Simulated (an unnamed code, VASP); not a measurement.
## One calculation of HgSe, two programs

File POSCAR:

```
HgSe
1.0
    0.0000000000      2.7931200000      2.7931200000
    2.7931200000      0.0000000000      2.7931200000
    2.7931200000      2.7931200000      0.0000000000
Hg Se
1 1
Direct
    0.0000000000      0.0000000000      0.0000000000
    0.7500000000      0.7500000000      0.7500000000
```

INCAR.step1

```
PREC = Accurate ; ENCUT = 550
ISMEAR = 0 ; SIGMA = 0.15
LREAL = F ; LASPH = T
NELM = 120 ; NBANDS = 16
GGA = PE ; ALGO = Normal
EDIFF = 1E-5 ; LWAVE = T
LCHARG = F ; GGA_COMPAT = F
```

Contents of INCAR.step2:

```
PREC = Accurate ; ENCUT = 550
EDIFF = 1E-6 ; ISMEAR = 0
SIGMA = 0.15 ; LREAL = F
LASPH = T ; NELM = 120
ALGO = Normal ; ISIF = 2
LWAVE = F ; LCHARG = F
METAGGA = R2SCAN ; LMIXTAU = T
NBANDS = 16 ; ISTART = 1
GGA_COMPAT = F
```

File KPOINTS:

```
regular mesh
0
Gamma
  14 14 14
```

Input for the unnamed code:

```yaml
crystal:
  lattice:
    - [0.0, 2.79312, 2.79312]
    - [2.79312, 0.0, 2.79312]
    - [2.79312, 2.79312, 0.0]
  atoms:
    - { symbol: Hg, position: [0.0, 0.0, 0.0] }
    - { symbol: Se, position: [0.75, 0.75, 0.75] }
basis:
  ecutwfc: 500
kpoints:
  mp_grid: { grid: [14, 14, 14] }
hamiltonian:
  xc: r2scan
scf:
  occupations: { method: gaussian, width: 0.15 }
output:
  forces: true
  stress: true
  eigenvalues: true
```

Change from the starting cell: strain -0.080 along x and y, -0.080 along z, atoms carried along.

Alike in both runs: task single point; functional r2SCAN; k mesh 14 × 14 × 14; occupations gaussian, width 0.15 eV; no spin polarisation.

```csv
,VASP,unnamed code
version,VASP 6.6.1,unnamed code
potentials or method,"VASP PAW PBE potentials, release 64 (Hg, Se), cutoff 550 eV","scalar-relativistic, plane waves, PAW"
valence electrons in the cell,18,36
```

```csv
,VASP,unnamed code,unnamed code less VASP
gap on the k mesh at the Fermi level (eV),none,none,-
pressure (GPa),33.2,32.3,-0.91
```

VASP's potentials were made for PBE, not for r2SCAN. A gap of «none» marks a metal or a gap that the smearing closes. Both programs put the cell under a high pressure, so it lies far from rest at this level. VASP's potentials hold 18 valence electrons a cell and the unnamed code's 36, so a difference there can come from the potentials and not from the codes.

Neither program's run includes spin-orbit coupling.
